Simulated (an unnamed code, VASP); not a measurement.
## MnS: VASP beside the unnamed code

Contents of INCAR:

```
PREC = Accurate
ENCUT = 500
EDIFF = 1E-6
ISMEAR = 0
SIGMA = 0.05
LREAL = False
LASPH = True
NELM = 200
ALGO = Normal
ISIF = 2
LWAVE = False
LCHARG = True
ISPIN = 2
MAGMOM = 4.59 0
LORBIT = 11
LMAXMIX = 4
GGA = B5
ALDAX = 1.0
AGGAX = 1.0
AGGAC = 1.0
ALDAC = 0.0
IVDW = 12
VDW_S6 = 1.0
VDW_S8 = 2.6996
VDW_A1 = 0.4298
VDW_A2 = 4.2359
LELF = True
LVHAR = True
NBANDS = 20
GGA_COMPAT = False
```

KPOINTS

```
Automatic mesh
0
Gamma
  8 8 8
```

File POSCAR:

```
MnS
1.0
    0.0000000000      2.5688768839      2.5688768839
    2.5688768839      0.0000000000      2.5688768839
    2.5688768839      2.5688768839      0.0000000000
Mn S
1 1
Direct
    0.0000000000      0.0000000000      0.0000000000
    0.5000000000      0.5000000000      0.5000000000
```

Input for the unnamed code:

```yaml
crystal:
  lattice:
    - [0.0, 2.5688768839, 2.5688768839]
    - [2.5688768839, 0.0, 2.5688768839]
    - [2.5688768839, 2.5688768839, 0.0]
  atoms:
    - { symbol: Mn, position: [0.0, 0.0, 0.0], spin: 4.59 }
    - { symbol: S, position: [0.5, 0.5, 0.5] }
basis:
  ecutwfc: 420
  ecutrho_ratio: 4
kpoints:
  mp_grid: { grid: [8, 8, 8] }
hamiltonian:
  xc: blyp
  dispersion: d3bj
scf:
  occupations: { method: gaussian, width: 0.05 }
output:
  forces: true
  stress: true
  eigenvalues: true
  populations: true
magnetization:
  spin_polarized: true
```

Alike in both runs: task single point; functional BLYP; dispersion D3(BJ); k mesh 8 × 8 × 8; occupations gaussian, width 0.05 eV; collinear spin.

|  | VASP | unnamed code |
| --- | --- | --- |
| version | VASP 6.6.1 | unnamed code |
| potentials or method | VASP PAW PBE potentials, release 64 (Mn_pv, S) | scalar-relativistic, plane waves, PAW |
| plane-wave cutoff (eV) | 500 | 420 |
| valence electrons in the cell | 19 | 21 |

```csv
,VASP,unnamed code,unnamed code less VASP
gap on the k mesh at the Fermi level (eV),none,none,-
pressure (GPa),-4.8,-4.8,+0.05
net moment per atom (μB),2.28,2.29,+0.001
size of the moment on the site where the two differ most (μB),4.13,4.08,-0.057
```

VASP's potentials were made for PBE, not for BLYP. Site moments also hang on the region over which each program counts them. A gap of «none» marks a metal or a gap that the smearing closes. VASP's potentials hold 19 valence electrons a cell and the unnamed code's 21, so a difference there can come from the potentials and not from the codes.

Time and hardware:

|  | VASP | unnamed code |
| --- | --- | --- |
| wall time | not given | 1.6 s |
| run on | 1 core | 4 threads |
| processor | Intel Xeon 8259CL | Arm Neoverse V2 |
| launch command | `mpirun -np 1 vasp_std > vasp.out` | `dft run input.yaml --threads 4 --pin off --max-ram 8192MiB --backend cpu --events-out ev --progress --plain --runs-dir out` |

Each run was timed once on a host shared with other jobs, which can slow it. A time includes anything else that the run computed. The unnamed code was a development build.
